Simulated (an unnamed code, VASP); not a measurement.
Two plane-wave programs on Be4TeSe3

```
Be Te Se
1.0
    -2.65207    2.65207    5.29671
     2.65207   -2.65207    5.29671
     2.65207    2.65207   -5.29671
Be Te Se
4 1 3
Direct
  0.86667 0.39322 0.00000
  0.39322 0.86667 0.00000
  0.13333 0.13333 0.52654
  0.60678 0.60678 0.47346
  0.00000 0.00000 0.00000
  0.25000 0.75000 0.50000
  0.75000 0.25000 0.50000
  0.50000 0.50000 0.00000
```

Alike in both runs: functional PBE; k mesh 8 × 8 × 8; no spin polarisation.

The unnamed code relaxed the structure, and its values are those at the end. VASP's run is a single point on that final structure, the one shown.

|  | VASP | unnamed code |
| --- | --- | --- |
| version | VASP 6.6.1 | unnamed code |
| potentials or method | VASP PAW PBE potentials, release 64 (Be, Te, Se) | scalar-relativistic, plane waves, PAW |
| plane-wave cutoff (eV) | 600 | 420 |
| occupations | gaussian, width 0.01 eV | fixed |
| valence electrons in the cell | 32 | 72 |

VASP gave:

| Property | Result |
| --- | --- |
| gap on the k mesh at the Fermi level (eV) | 2.32 |
| least direct gap on the mesh (eV) | 2.32 |
| pressure (GPa) | 0.2 |
| rms of the force components (eV/Å) | 0.003 |

Task: Which values does the unnamed code return?

Result: gap on the k mesh at the Fermi level (eV): 2.34; least direct gap on the mesh (eV): 2.34; pressure (GPa): 0.0; rms of the force components (eV/Å): 0.000.

VASP's potentials hold 32 valence electrons a cell and the unnamed code's 72, so a difference there can come from the potentials and not from the codes.

Neither program's run includes spin-orbit coupling.

How long it took:

- unnamed code: 45 s of wall time on 3 threads of an Intel Xeon Platinum 8488C (Sapphire Rapids), started by `dft run input.yaml --threads 3 --pin off --max-ram 7680MiB --backend cpu --events-out ev --progress --plain --runs-dir out`.

Each run was timed once on a shared host, so it is rough. The unnamed code's time covers its whole relaxation, of 4 steps. The unnamed code was a development build.
